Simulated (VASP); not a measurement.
# B in VASP: notebook

B is run at these levels: PBE; tasks: single point, relaxation of cell and atoms.

Everything below comes from runs of VASP 6.6.1. Logs are shortened: lines on timing, memory, paths and dates and some standing lists are left out, and cuts for length are marked.

## 1. The cell of the first run

The cell holds a slab with vacuum, 2 atoms: a = 2.918 Å, b = 2.918 Å, c = 16.000 Å, α = 90.00°, β = 90.00°, γ = 120.00°.

## 2. Single point, PBE

Input file INCAR:

```
SYSTEM = B
ALGO = Normal
DIPOL = 0.5 0.5 0.500
EDIFF = 1E-6
ENCUT = 420
GGA = PE
GGA_COMPAT = .False.
IDIPOL = 3
ISIF = 2
ISMEAR = -1
LASPH = .True.
LCHARG = .False.
LDIPOL = .True.
LREAL = .False.
LWAVE = .False.
NBANDS = 10
NELM = 120
NELMDL = -8
PREC = Accurate
SIGMA = 0.05
```

Input file KPOINTS:

```
k-points
0
Gamma
  15 15 1
  0 0 0
```

Input file POSCAR:

```
B
1.0
    2.9181960234      0.0000000000      0.0000000000
   -1.4590980117      2.5272318895      0.0000000000
    0.0000000000      0.0000000000     16.0000000000
B
2
Direct
    0.3333333333      0.6666666667      0.5000000000
    0.6666666667      0.3333333333      0.5000000000
```

Potentials or basis: VASP PAW PBE potentials, release 64 (B).

Started as:

```bash
$ cat potpaw_PBE.64/B/POTCAR > POTCAR
$ mpirun -np 1 vasp_std > vasp.out
```

OUTCAR:

```text
SYSTEM = B
   EDIFF = 1E-6
   ENCUT = 420
   GGA = PE
   ISIF = 2
   ISMEAR = -1
   LASPH = .True.
   LREAL = .False.
   NELM = 120
   NELMDL = -8
   PREC = Accurate

 ion  position               nearest neighbor table
   1  0.333  0.667  0.500-   2 1.68   2 1.68   2 1.68
   2  0.667  0.333  0.500-   1 1.68   1 1.68   1 1.68

  LATTYP: Found a hexagonal cell.
 ALAT       =     2.9181960234
 C/A-ratio  =     5.4828393541

  Lattice vectors:

 A1 = (   2.9181960234,   0.0000000000,   0.0000000000)
 A2 = (  -1.4590980117,   2.5272318895,   0.0000000000)
 A3 = (   0.0000000000,   0.0000000000,  16.0000000000)

Analysis of symmetry for initial positions (statically):
=====================================================================
 Subroutine PRICEL returns:
 Original cell was already a primitive cell.

 Routine SETGRP: Setting up the symmetry group for a
 hexagonal supercell.

 Subroutine GETGRP returns: Found 24 space group operations
 (whereof 24 operations were pure point group operations)
 out of a pool of 24 trial point group operations.

The static configuration has the point symmetry D_6h.

Analysis of symmetry for dynamics (positions and initial velocities):
=====================================================================
 Subroutine PRICEL returns:
 Original cell was already a primitive cell.

 Routine SETGRP: Setting up the symmetry group for a
 hexagonal supercell.

 Subroutine GETGRP returns: Found 24 space group operations
 (whereof 24 operations were pure point group operations)
 out of a pool of 24 trial point group operations.

The dynamic configuration has the point symmetry D_6h.

 Subroutine INISYM returns: Found 24 space group operations
 (whereof 24 operations are pure point group operations),
 and found     1 'primitive' translations

----------------------------------------------------------------------------------------

                                     Primitive cell

  volume of cell :     117.9993

  direct lattice vectors                    reciprocal lattice vectors
     2.918196023  0.000000000  0.000000000     0.342677460  0.197844924  0.000000000
    -1.459098012  2.527231889  0.000000000     0.000000000  0.395689847  0.000000000
     0.000000000  0.000000000 16.000000000     0.000000000  0.000000000  0.062500000

  length of vectors
     2.918196023  2.918196023 16.000000000     0.395689847  0.395689847  0.062500000

  position of ions in fractional coordinates (direct lattice)
     0.333333333  0.666666667  0.500000000
     0.666666667  0.333333333  0.500000000

  ion indices of the primitive-cell ions
   primitive index   ion index
                 1           1
                 2           2

----------------------------------------------------------------------------------------

 KPOINTS: k-points

Automatic generation of k-mesh.
 Grid dimensions read from file:
 generate k-points for:   15   15    1

 Generating k-lattice:

  Cartesian coordinates                     Fractional coordinates (reciprocal lattice)
     0.022845164  0.013189662  0.000000000     0.066666667 -0.000000000  0.000000000
     0.000000000  0.026379323  0.000000000     0.000000000  0.066666667  0.000000000
     0.000000000  0.000000000  0.062500000     0.000000000  0.000000000  1.000000000

  Length of vectors
     0.026379323  0.026379323  0.062500000

  Shift w.r.t. Gamma in fractional coordinates (k-lattice)
     0.000000000  0.000000000  0.000000000

 Subroutine IBZKPT returns following result:
 ===========================================

 Found     27 irreducible k-points:

 Following reciprocal coordinates:
            Coordinates               Weight
  0.000000  0.000000  0.000000      1.000000
  0.066667  0.000000  0.000000      6.000000
  0.133333 -0.000000  0.000000      6.000000
  0.200000  0.000000  0.000000      6.000000
  0.266667 -0.000000  0.000000      6.000000
  0.333333 -0.000000  0.000000      6.000000
[... 16 lines left out ...]
  0.333333  0.200000  0.000000     12.000000
  0.400000  0.200000  0.000000      6.000000
 [... further k-points ...]
   k-points           NKPTS =     27   k-points in BZ     NKDIM =     27   number of bands    NBANDS=     10
   number of dos      NEDOS =    301   number of ions     NIONS =      2
   total plane-waves  NPLWV =  43200
   dimension x,y,z NGX =    20 NGY =   20 NGZ =  108
   dimension x,y,z NGXF=    40 NGYF=   40 NGZF=  216
   ions per type =               2
   NGX,Y,Z   is equivalent  to a cutoff of  11.39, 11.39, 11.22 a.u.
   NGXF,Y,Z  is equivalent  to a cutoff of  22.79, 22.79, 22.44 a.u.
 SYSTEM =  B
   PREC   = accura    normal or accurate (medium, high low for compatibility)
   ISTART =      0    job   : 0-new  1-cont  2-samecut
   ICHARG =      2    charge: 1-file 2-atom 10-const
   ISPIN  =      1    spin polarized calculation?
   LNONCOLLINEAR =      F non collinear calculations
   LSORBIT =      F    spin-orbit coupling
[... 38 lines left out ...]
 NGX is ok and might be reduce to    20
   NGX =  9   NGY =  9   NGZ = 53

 number of electron       5.9999999 magnetization

 dipolmoment           0.000000      0.000000      0.000000 electrons x Angstroem

 Free energy of the ion-electron system (eV)
  ---------------------------------------------------
  ext. energy  EPLUGINS =         0.00000000
  ---------------------------------------------------
  free energy    TOTEN  =       -10.86059563 eV

  energy without entropy =      -10.85399082  energy(sigma->0) =      -10.85729323

 E-fermi :  -4.2010     XC(G=0):  -2.5263

 val. band max:       -4.2933981042   @ k =   0.3333  -0.0000   0.0000
 cond. band min:      -4.1489326094   @ k =   0.2000   0.2000   0.0000
 fundamental gap:      0.1444654949
 Fermi energy:        -4.2010319530

 k-point     1 :       0.0000    0.0000    0.0000
  band No.  band energies     occupation
      1     -14.3680      2.00000
      2      -6.5666      2.00000
      3      -2.2012      0.00000
      4      -2.2012      0.00000
      5       0.5255      0.00000
      6       1.2820      0.00000
      7       1.7796      0.00000
      8       3.5302      0.00000
      9       4.1535      0.00000
     10       5.6759      0.00000

 k-point     2 :       0.0667    0.0000    0.0000
  band No.  band energies     occupation
      1     -14.2913      2.00000
      2      -6.4738      2.00000
      3      -2.5227      0.00000
      4      -2.3752      0.00000
      5       0.6274      0.00000
      6       1.3848      0.00000
      7       1.8830      0.00000
      8       3.6318      0.00000
      9       4.2529      0.00000
     10       6.0236      0.00000

 k-point     3 :       0.1333   -0.0000    0.0000
  band No.  band energies     occupation
      1     -14.0616      2.00000
      2      -6.1966      2.00000
      3      -3.3731      0.00000
      4      -2.8111      0.00000
      5       0.9332      0.00000
      6       1.6926      0.00000
      7       2.1934      0.00000
      8       3.9359      0.00000
      9       4.5510      0.00000
     10       5.6870      0.00000

 k-point     4 :       0.2000    0.0000    0.0000
  band No.  band energies     occupation
      1     -13.6804      2.00000
      2      -5.7392      2.00000
      3      -4.5325      1.99736
      4      -3.3486      0.00000
      5       1.4427      0.00000
      6       2.2036      0.00000
      7       2.7107      0.00000
      8       4.4362      0.00000
      9       5.0351      0.00000
     10       5.5813      0.00000
[... 222 lines left out ...]
 k-point    22 :       0.2667    0.2000    0.0000
  band No.  band energies     occupation
      1     -11.5950      2.00000
      2      -7.5240      2.00000
      3      -6.2309      2.00000
      4      -3.3229      0.00000
      5       1.7568      0.00000
      6       4.2821      0.00000
      7       4.9777      0.00000
      8       5.6055      0.00000
      9       6.9349      0.00000
     10       7.5069      0.00000

 k-point    23 :       0.3333    0.2000    0.0000
  band No.  band energies     occupation
      1     -10.7437      2.00000
      2      -8.6033      2.00000
      3      -6.5326      2.00000
      4      -2.4511      0.00000
      5       0.6679      0.00000
      6       5.4799      0.00000
      7       5.9694      0.00000
      8       6.8385      0.00000
      9       7.2916      0.00000
     10       7.4644      0.00000

 k-point    24 :       0.4000    0.2000    0.0000
  band No.  band energies     occupation
      1     -10.0069      2.00000
      2      -9.4278      2.00000
      3      -6.6260      2.00000
      4      -1.9384      0.00000
      5       0.0779      0.00000
      6       6.4048      0.00000
      7       6.7920      0.00000
      8       6.8966      0.00000
      9       7.4239      0.00000
     10       7.7362      0.00000

 [... further k-points ...]

------------------------ aborting loop because EDIFF is reached ----------------------------------------

 vacuum level on the upper side and lower side of the slab       (xc-potential included)        -0.134        -0.134

  FORCE on cell =-STRESS in cart. coord.  units (eV):
  Direction    XX          YY          ZZ          XY          YZ          ZX
  --------------------------------------------------------------------------------------
  -------------------------------------------------------------------------------------
  Total        0.0141564      0.0141564     -0.0045318     -0.0000000     -0.0000000      0.0000000
  in kB        0.1922131      0.1922131     -0.0615327     -0.0000000     -0.0000000      0.0000000
  external PRESSURE =       0.1076312 kB  Pullay stress =       0.0000000 kB

 VOLUME and BASIS-vectors are now :
 -----------------------------------------------------------------------------
  energy-cutoff  :      420.00
  volume of cell :      118.00
      direct lattice vectors                 reciprocal lattice vectors
     2.918196023  0.000000000  0.000000000     0.342677460  0.197844924  0.000000000
    -1.459098012  2.527231889  0.000000000     0.000000000  0.395689847  0.000000000
     0.000000000  0.000000000 16.000000000     0.000000000  0.000000000  0.062500000

 POSITION                                       TOTAL-FORCE (eV/Angst)
 -----------------------------------------------------------------------------------
     -0.00000      1.68482      8.00000         0.000000     -0.000000      0.000000
      1.45910      0.84241      8.00000        -0.000000      0.000000      0.000000
 -----------------------------------------------------------------------------------
    total drift:                               -0.000000      0.000000      0.000000

  FREE ENERGIE OF THE ION-ELECTRON SYSTEM (eV)
  ---------------------------------------------------
  free  energy   TOTEN  =       -10.8605956332 eV

  energy  without entropy=      -10.8539908169  energy(sigma->0) =      -10.85729323

 vacuum level on the upper side and lower side of the slab         1.279         1.279
```

Wall time 28 s (1 thread of Intel Xeon (Emerald Rapids), shared host); peak memory 0.19 GiB.

What came out:

```
Free energy            : -10.8606 eV
Band gap on the k mesh : zero (bands 3 and 4 overlap by 2.52 eV)
```

(Part 1 of 2 ends here.)

The gap in the log of VASP goes by the Fermi energy; the results here count the filled bands.